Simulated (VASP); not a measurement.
KIr3, 4 atoms in the cell. It takes space group Im-3m (No. 229, cubic). The conventional cell has a = 5.362 Å, b = 5.362 Å, c = 5.362 Å, α = 90.00°, β = 90.00°, γ = 90.00°. Within 3.5 Å of K (site symmetry m-3m) lie 6 Ir at 2.68 Å. Within 3.5 Å of Ir (site symmetry 4/mmm) lie 2 K at 2.68 Å and 4 Ir at 2.68 Å. The cell was generated, and may not be a known phase.

- Program: VASP 6.6.1
- Task: single point
- Functional: PBE
- Potentials or basis: VASP PAW PBE potentials, release 64 (K_sv, Ir)
- Cutoff: 500 eV
- k mesh: 4 × 4 × 4
- Occupations: gaussian, width 0.1 eV
- Spin: no spin polarisation
- Dipole correction: no
- Further INCAR settings: ALGO = Normal; EDIFF = 1e-06; NBANDS = 26

Potentials or basis: VASP PAW PBE potentials, release 64 (K_sv, Ir).

The run is started by

```bash
$ cat potpaw_PBE.64/K_sv/POTCAR potpaw_PBE.64/Ir/POTCAR > POTCAR
$ mpirun -np 1 vasp_std > vasp.out
```

Hardware: 1 thread of Intel Xeon 8481C, with other jobs on the host.

Estimate the wall time of this run.

It took 16 s on 1 thread of Intel Xeon 8481C, with other jobs on the host, peak memory 0.2 GiB. Counts: scf iterations 13, k points 8.
